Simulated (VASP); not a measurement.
# HfB4 (R-3m) in VASP: relaxation of cell and atoms with PBE

Aim: the relaxation of cell and atoms of HfB4 with PBE.

Everything below comes from runs of VASP 6.6.1. Logs are shortened: lines on timing, memory, paths and dates and some standing lists are left out, and cuts for length are marked.

**1. The cell of the first run**

The structure is trigonal, space group R-3m (No. 166). The conventional cell has a = 3.796 Å, b = 3.796 Å, c = 13.909 Å, α = 90.00°, β = 90.00°, γ = 120.00°. Within 3.1 Å of Hf (site symmetry -3m) lie 14 B at 2.24 to 3.03 Å. B (site symmetry 3m) has 4 B at 1.62 to 2.24 Å within 2.3 Å. Within 2.4 Å of B (site symmetry 3m) lie 4 B at 1.62 to 2.39 Å and 3 Hf at 2.24 Å.

The cell was generated, and may not be a known phase.

**2. Relaxation of cell and atoms, PBE**

The input, INCAR:

```
SYSTEM = HfB4
ALGO = Normal
EDIFF = 1E-7
EDIFFG = -0.01
ENCUT = 600
GGA = PE
IBRION = 2
ISIF = 3
ISMEAR = 0
LASPH = .True.
LCHARG = .False.
LREAL = .False.
LWAVE = .False.
NELM = 60
NSW = 100
PREC = Accurate
SIGMA = 0.1
```

The input, KPOINTS:

```
k-points
0
Gamma
  12 12 12
  0 0 0
```

The input, POSCAR:

```
HfB4
1.0
    1.8981141024      1.0958766880      4.6363236962
   -1.8981141024      1.0958766880      4.6363236962
    0.0000000000     -2.1917533759      4.6363236962
Hf B
1 4
Direct
    0.5000000000      0.5000000000      0.5000000000
    0.6828346794      0.6828346794      0.6828346794
    0.3171653206      0.3171653206      0.3171653206
    0.7990660109      0.7990660109      0.7990660109
    0.2009339891      0.2009339891      0.2009339891
```

Potentials or basis: VASP PAW PBE potentials, release 64 (Hf_pv, B).

Launch:

```
$ cat potpaw_PBE.64/Hf_pv/POTCAR potpaw_PBE.64/B/POTCAR > POTCAR
$ mpirun -np 1 vasp_std > vasp.out
```

OUTCAR:

```text
SYSTEM = HfB4
   EDIFF = 1E-7
   EDIFFG = -0.01
   ENCUT = 600
   GGA = PE
   IBRION = 2
   ISIF = 3
   ISMEAR = 0
   LASPH = .True.
   LREAL = .False.
   NELM = 60
   NSW = 100
   PREC = Accurate

 ion  position               nearest neighbor table
   1  0.500  0.500  0.500-   5 2.24   4 2.24   5 2.24   5 2.24   4 2.24   4 2.24   3 2.54   2 2.54

   2  0.683  0.683  0.683-   4 1.62   1 2.54
   3  0.317  0.317  0.317-   5 1.62   1 2.54
   4  0.799  0.799  0.799-   2 1.62   1 2.24   1 2.24   1 2.24
   5  0.201  0.201  0.201-   3 1.62   1 2.24   1 2.24   1 2.24

  LATTYP: Found a trigonal (rhomboedric) cell.
 ALAT       =     5.1282823905
 COS(alpha) =     0.7260124910

  Lattice vectors:

 A1 = (   1.8981141024,   1.0958766880,   4.6363236962)
 A2 = (  -1.8981141024,   1.0958766880,   4.6363236962)
 A3 = (   0.0000000000,  -2.1917533759,   4.6363236962)

Analysis of symmetry for initial positions (statically):
=====================================================================
 Subroutine PRICEL returns:
 Original cell was already a primitive cell.

 Routine SETGRP: Setting up the symmetry group for a
 trigonal (rhombohedral) supercell.

 Subroutine GETGRP returns: Found 12 space group operations
 (whereof 12 operations were pure point group operations)
 out of a pool of 12 trial point group operations.

The static configuration has the point symmetry D_3d.

Analysis of symmetry for dynamics (positions and initial velocities):
=====================================================================
 Subroutine PRICEL returns:
 Original cell was already a primitive cell.

 Routine SETGRP: Setting up the symmetry group for a
 trigonal (rhombohedral) supercell.

 Subroutine GETGRP returns: Found 12 space group operations
 (whereof 12 operations were pure point group operations)
 out of a pool of 12 trial point group operations.

The dynamic configuration has the point symmetry D_3d.

 Subroutine INISYM returns: Found 12 space group operations
 (whereof 12 operations are pure point group operations),
 and found     1 'primitive' translations

----------------------------------------------------------------------------------------

                                     Primitive cell

  volume of cell :      57.8641

  direct lattice vectors                    reciprocal lattice vectors
     1.898114102  1.095876688  4.636323696     0.263419359  0.152085238  0.071896044
    -1.898114102  1.095876688  4.636323696    -0.263419359  0.152085238  0.071896044
     0.000000000 -2.191753376  4.636323696     0.000000000 -0.304170476  0.071896044

  length of vectors
     5.128282391  5.128282391  5.128282391     0.312551947  0.312551947  0.312551947

  position of ions in fractional coordinates (direct lattice)
     0.500000000  0.500000000  0.500000000
     0.682834679  0.682834679  0.682834679
     0.317165321  0.317165321  0.317165321
     0.799066011  0.799066011  0.799066011
     0.200933989  0.200933989  0.200933989

  ion indices of the primitive-cell ions
   primitive index   ion index
                 1           1
                 2           2
                 3           3
                 4           4
                 5           5

----------------------------------------------------------------------------------------

 KPOINTS: k-points

Automatic generation of k-mesh.
 Grid dimensions read from file:
 generate k-points for:   12   12   12

 Generating k-lattice:

  Cartesian coordinates                     Fractional coordinates (reciprocal lattice)
     0.021951613  0.012673770  0.005991337     0.083333333  0.000000000  0.000000000
    -0.021951613  0.012673770  0.005991337     0.000000000  0.083333333  0.000000000
     0.000000000 -0.025347540  0.005991337    -0.000000000 -0.000000000  0.083333333

  Length of vectors
     0.026045996  0.026045996  0.026045996

  Shift w.r.t. Gamma in fractional coordinates (k-lattice)
     0.000000000  0.000000000  0.000000000

 Subroutine IBZKPT returns following result:
 ===========================================

 Found    189 irreducible k-points:

 Following reciprocal coordinates:
            Coordinates               Weight
  0.000000  0.000000  0.000000      1.000000
  0.083333 -0.000000 -0.000000      6.000000
  0.166667  0.000000  0.000000      6.000000
  0.250000  0.000000 -0.000000      6.000000
  0.333333  0.000000 -0.000000      6.000000
  0.416667  0.000000 -0.000000      6.000000
[... 16 lines left out ...]
  0.500000  0.166667 -0.000000     12.000000
 -0.416667  0.166667  0.000000     12.000000
 [... further k-points ...]
   k-points           NKPTS =    189   k-points in BZ     NKDIM =    189   number of bands    NBANDS=     15
   number of dos      NEDOS =    301   number of ions     NIONS =      5
   total plane-waves  NPLWV =  74088
   dimension x,y,z NGX =    42 NGY =   42 NGZ =   42
   dimension x,y,z NGXF=    84 NGYF=   84 NGZF=   84
   ions per type =               1   4
   NGX,Y,Z   is equivalent  to a cutoff of  13.62, 13.62, 13.62 a.u.
   NGXF,Y,Z  is equivalent  to a cutoff of  27.23, 27.23, 27.23 a.u.
 SYSTEM =  HfB4
   PREC   = accura    normal or accurate (medium, high low for compatibility)
   ISTART =      0    job   : 0-new  1-cont  2-samecut
   ICHARG =      2    charge: 1-file 2-atom 10-const
   ISPIN  =      1    spin polarized calculation?
   LNONCOLLINEAR =      F non collinear calculations
   LSORBIT =      F    spin-orbit coupling
   LASPH  =      T    aspherical Exc in radial PAW
   ENCUT  =  600.0 eV  44.10 Ry    6.64 a.u.  10.24 10.24 10.24*2*pi/ulx,y,z
   NELM   =     60;   NELMIN=  2; NELMDL= -5     # of ELM steps
   EDIFF  = 0.1E-06   stopping-criterion for ELM
   LREAL  =      F    real-space projection
   EDIFFG = -.1E-01   stopping-criterion for IOM
   NSW    =    100    number of steps for IOM
   IBRION =      2    ionic relax: 0-MD 1-quasi-New 2-CG
   NFREE  =      1    steps in history (QN), initial steepest desc. (CG)
   ISIF   =      3    stress and relaxation
   ISYM   =      2    0-nonsym 1-usesym 2-fastsym
   POTIM  = 0.5000    time-step for ionic-motion
   TEBEG  =    0.0;   TEEND  =   0.0 temperature during run
   PSTRESS=    0.0 pullay stress
   NELECT =      22.0000    total number of electrons
   NUPDOWN=      -1.0000    fix difference up-down
   EMIN   =  10.00;   EMAX   =-10.00  energy-range for DOS
   EFERMI =   0.00;   METHOD = LEGACY
   ISMEAR =     0;   SIGMA  =   0.10  broadening in eV -4-tet -1-fermi 0-gaus
   EFERMI_NEDOS =   21; number of points for ismear=-14 and -15
   IALGO  =     38    algorithm
   IMIX   =      4    mixing-type and parameters
     AMIX     =   0.40;   BMIX     =  1.00
     AMIX_MAG =   1.60;   BMIX_MAG =  1.00
  volume/ion in A,a.u.               =      11.57        78.10
  Fermi-wavevector in a.u.,A,eV,Ry     =   1.185986  2.241188 19.137433  1.406562
  Thomas-Fermi vector in A             =   2.322168
   LORBIT       =      0    0 simple, 1 ext, 2 COOP (PROOUT), +10 PAW based schemes
   GGA     = PE    functional components
   LHFCALC =     F    Hartree Fock is set to
   AEXX    =    0.0000 exact exchange contribution
   IVDW    =     0    specifies the selected vdW correction
   LEPSILON=     F    determine dielectric tensor
   LRPA    =     F    only Hartree local field effects (RPA)
 conjugate gradient relaxation of ions
 non-spin polarized calculation
 Gauss-broadening in eV      SIGMA  =   0.10
  energy-cutoff  :      600.00
  volume of cell :       57.86
 maximum number of plane-waves:      1950
 NGX is ok and might be reduce to    42

--------------------------------------- Ionic step        1  -------------------------------------------

 number of electron      22.0000001 magnetization

 Free energy of the ion-electron system (eV)
  ---------------------------------------------------
  ext. energy  EPLUGINS =         0.00000000
  ---------------------------------------------------
  free energy    TOTEN  =       -32.68353523 eV

  energy without entropy =      -32.67689975  energy(sigma->0) =      -32.68021749

------------------------ aborting loop because EDIFF is reached ----------------------------------------

  FORCE on cell =-STRESS in cart. coord.  units (eV):
  Direction    XX          YY          ZZ          XY          YZ          ZX
  --------------------------------------------------------------------------------------
  -------------------------------------------------------------------------------------
  Total       -0.1536190     -0.1536190      0.1268224      0.0000000      0.0000000      0.0000000
  in kB       -4.2535009     -4.2535009      3.5115384      0.0000000      0.0000000      0.0000000
  external PRESSURE =      -1.6651545 kB  Pullay stress =       0.0000000 kB
[... 141 lines left out ...]
  energy  without entropy=      -32.6771397738  energy(sigma->0) =      -32.68049295

--------------------------------------- Ionic step        5  -------------------------------------------

 number of electron      22.0000001 magnetization

 Free energy of the ion-electron system (eV)
  ---------------------------------------------------
  ext. energy  EPLUGINS =         0.00000000
  ---------------------------------------------------
  free energy    TOTEN  =       -32.68386220 eV

  energy without entropy =      -32.67714699  energy(sigma->0) =      -32.68050459

 E-fermi :   4.2770     XC(G=0): -10.8895

 val. band max:        4.2574592734   @ k =   0.0000   0.0000   0.0000
 cond. band min:       4.2782636842   @ k =  -0.1667  -0.2500   0.0833
 fundamental gap:      0.0208044108
 Fermi energy:         4.2769769098

 k-point     1 :       0.0000    0.0000    0.0000
  band No.  band energies     occupation
      1     -26.1689      2.00000
      2     -26.1689      2.00000
      3     -26.0929      2.00000
      4      -7.4805      2.00000
      5      -2.8548      2.00000
      6      -2.4396      2.00000
      7      -0.3107      2.00000
      8      -0.3107      2.00000
      9       4.1960      1.74783
     10       4.1960      1.74783
     11       4.2575      1.21747
     12       5.5023      0.00000
     13       6.6773      0.00000
     14       6.6939      0.00000
     15       6.6939      0.00000
[... 397 lines left out ...]
 k-point    24 :      -0.4167    0.1667    0.0000
  band No.  band energies     occupation
      1     -26.3230      2.00000
      2     -26.2413      2.00000
      3     -26.0761      2.00000
      4      -4.9059      2.00000
      5      -4.0425      2.00000
      6      -1.1186      2.00000
      7      -0.4040      2.00000
      8       0.2192      2.00000
      9       0.9013      2.00000
     10       1.9249      2.00000
     11       2.6917      2.00000
     12       5.0442      0.00000
     13       5.7995      0.00000
     14       7.3025      0.00000
     15       8.1061      0.00000

 [... further k-points ...]

------------------------ aborting loop because EDIFF is reached ----------------------------------------

  FORCE on cell =-STRESS in cart. coord.  units (eV):
  Direction    XX          YY          ZZ          XY          YZ          ZX
  --------------------------------------------------------------------------------------
  -------------------------------------------------------------------------------------
  Total        0.0169608      0.0169608      0.0454954      0.0000000      0.0000000     -0.0000000
  in kB        0.4705042      0.4705042      1.2620697      0.0000000      0.0000000     -0.0000000
  external PRESSURE =       0.7343594 kB  Pullay stress =       0.0000000 kB
[... 20 lines left out ...]
  FREE ENERGIE OF THE ION-ELECTRON SYSTEM (eV)
  ---------------------------------------------------
  free  energy   TOTEN  =       -32.6838621957 eV

  energy  without entropy=      -32.6771469928  energy(sigma->0) =      -32.68050459

 reached required accuracy - stopping structural energy minimisation
```

Wall time 28 min (1 thread of Intel Xeon 8259CL, shared host); peak memory 0.42 GiB.

Results:

```
Free energy                           : -32.6839 eV
Relaxed volume                        : 11.55 Å³/atom
Relaxed cell                          : a = 5.132 Å, b = 5.132 Å, c = 5.132 Å, α = 43.34°, β = 43.34°, γ = 43.34°
Space group after relaxing (to 0.1 Å) : R-3m (No. 166)
Energy gained by relaxing             : 0.1 meV/atom
Ionic steps                           : 5
Pressure after relaxing               : 0.1 GPa
Largest force after relaxing          : 0.008 eV/Å
Band gap on the k mesh                : zero (bands 11 and 12 overlap by 0.48 eV)
```

Forces in eV/Å, atoms in the order of the input:
```
Hf   0.000  0.000  0.000
B    0.000  0.000 -0.008
B    0.000  0.000  0.008
B    0.000  0.000 -0.006
B    0.000  0.000  0.006
```

Stress tensor (GPa, compression positive):
```
0.05 0.00 0.00
0.00 0.05 0.00
0.00 0.00 0.13
```

The path:
```
step  energy change (eV)  largest force (eV/Å)  pressure (GPa)  volume (Å³)
   1              0.0000                0.0114           -0.17        57.86
   2             -0.0003                0.0320            0.00        57.76
   3             -0.0003                0.0300           -0.01        57.77
   4             -0.0003                0.0248            0.13        57.75
   5             -0.0003                0.0080            0.07        57.76
```

Final structure:
```
CELL_PARAMETERS angstrom
1.89520 1.09419 4.64188
-1.89520 1.09419 4.64188
0.00000 -2.18839 4.64188
ATOMIC_POSITIONS crystal
Hf 0.50000 0.50000 0.50000
B 0.68291 0.68291 0.68291
B 0.31709 0.31709 0.31709
B 0.79900 0.79900 0.79900
B 0.20100 0.20100 0.20100
```

Caveat: spin-orbit coupling is left out, which moves the levels of the heavy elements.

The gap in the log of VASP goes by the Fermi energy; the results here count the filled bands.